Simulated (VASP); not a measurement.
Write the native input for VASP 6.6.1 that does the following.

- Task: single point
- Functional: PBE
- Potentials or basis: VASP PAW PBE potentials, release 64 (B, N, H)
- Cutoff: 520 eV
- k mesh: 1 × 1 × 1
- Occupations: gaussian, width 0.05 eV
- Spin: no spin polarisation
- Dipole correction: no
- Further INCAR settings: ALGO = Normal; EDIFF = 1e-06; NBANDS = 55; NELMDL = -8

The structure of B9HN10 lies in POSCAR:

```
B9HN10
1.0
    7.5300000000      0.0000000000      0.0000000000
   -3.7650000000      6.5211710000      0.0000000000
    0.0000000000      0.0000000000     11.0000000000
B N H
9 10 1
Direct
    0.0023453112      0.0119835839      0.0909108182
    0.0027514646      0.3482949611      0.0914977273
    0.0011034665      0.6776651003      0.0876884545
    0.3277617167      0.0072325967      0.0959726364
    0.3379038831      0.3477769560      0.0906031818
    0.3352319136      0.6783881300      0.0824622727
    0.6713080353      0.0076227107      0.0943116364
    0.6729701854      0.3549788834      0.1293294545
    0.6686848289      0.6775563775      0.0857606364
    0.2245532419      0.1235272009      0.0929946364
    0.2247995603      0.4572086823      0.0837936364
    0.2237161901      0.7895588078      0.0828050000
    0.5528727705      0.1136881704      0.1151164545
    0.5573615521      0.4592899036      0.0935106364
    0.5580806707      0.7899871051      0.0807933636
    0.8911514707      0.1237515471      0.0945739091
    0.8943011298      0.4591868546      0.0967760000
    0.8914764741      0.7908483001      0.0886680909
    0.5951031041      0.2209251989      0.2421632727
    0.7058468259      0.1957419917      0.2793594545
```

One way to write it, as run:

INCAR

```
ALGO = Normal
EDIFF = 1E-6
ENCUT = 520
GGA = PE
GGA_COMPAT = False
ISIF = 2
ISMEAR = 0
LASPH = True
LCHARG = False
LREAL = False
LWAVE = False
NBANDS = 55
NELM = 120
NELMDL = -8
PREC = Accurate
SIGMA = 0.05
```

KPOINTS

```
k-points
0
Gamma
  1 1 1
```

Potentials or basis: VASP PAW PBE potentials, release 64 (B, N, H).

Command:

```bash
$ cat potpaw_PBE.64/B/POTCAR potpaw_PBE.64/N/POTCAR potpaw_PBE.64/H/POTCAR > POTCAR
$ mpirun -np 1 vasp_gam > vasp.out
```

Results of the run:

The largest force is 0.316 eV/Å.

Caveat: the k points lie up to 0.96 Å⁻¹ apart, too coarse for converged energies, forces and pressures; there is no dipole correction, which matters where the two faces differ.

It took 3.1 min on 1 thread of Intel Xeon 8481C, on a shared host, peak memory 0.56 GiB.
